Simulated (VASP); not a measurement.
Write the native input for VASP 6.6.1 that does the following.

```yaml
Task: single point
Functional: PBE
Potentials_or_basis: VASP PAW PBE potentials, release 64 (Ni)
Cutoff: 600 eV
k_mesh: 13 × 13 × 13
Occupations: fermi-dirac, width 0.003 eV
Spin: collinear spin, ferromagnetic start
Starting_moments: "[2.0] μB"
Hubbard_terms: Ni d U = 6.2 eV
Dipole_correction: no
Further_INCAR_settings: ALGO = Normal; EDIFF = 1e-06; NBANDS = 15
```

The structure of Ni lies in POSCAR:

```
Ni
1.0
    0.0000000000      1.7693000000      1.7693000000
    1.7693000000      0.0000000000      1.7693000000
    1.7693000000      1.7693000000      0.0000000000
Ni
1
Direct
    0.0000000000      0.0000000000      0.0000000000
```

These files were run (other wordings do the same):

INCAR

```
SYSTEM = Ni
PREC = Accurate
ENCUT = 600
EDIFF = 1E-6
ISMEAR = -1
SIGMA = 0.003
LREAL = .False.
LASPH = .True.
NELM = 200
ALGO = Normal
ISIF = 2
LWAVE = .False.
LCHARG = .False.
ISPIN = 2
MAGMOM = 2
LORBIT = 11
LMAXMIX = 4
LDAU = .True.
LDAUTYPE = 2
LDAUL = 2
LDAUU = 6.2
LDAUJ = 0
LDAUPRINT = 1
GGA = PE
NBANDS = 15
GGA_COMPAT = .False.
```

KPOINTS

```
Automatic mesh
0
Gamma
  13 13 13
  0 0 0
```

Potentials or basis: VASP PAW PBE potentials, release 64 (Ni).

Launch:

```sh
$ cat potpaw_PBE.64/Ni/POTCAR > POTCAR
$ mpirun -np 1 vasp_std > vasp.out
```

Results of the run:

* Pressure: -10.8 GPa
* Net moment: 0.84 μB per cell
* Site moments: Ni +0.89 μB
* Valence electrons inside the program's atomic spheres: Ni 9.41

Caveat: the cell stands under tension; the U is typed as a test and isn't derived for this compound.

Wall time 49 s on 1 thread of Intel Xeon 8481C, with other jobs on the host, peak memory 0.15 GiB.
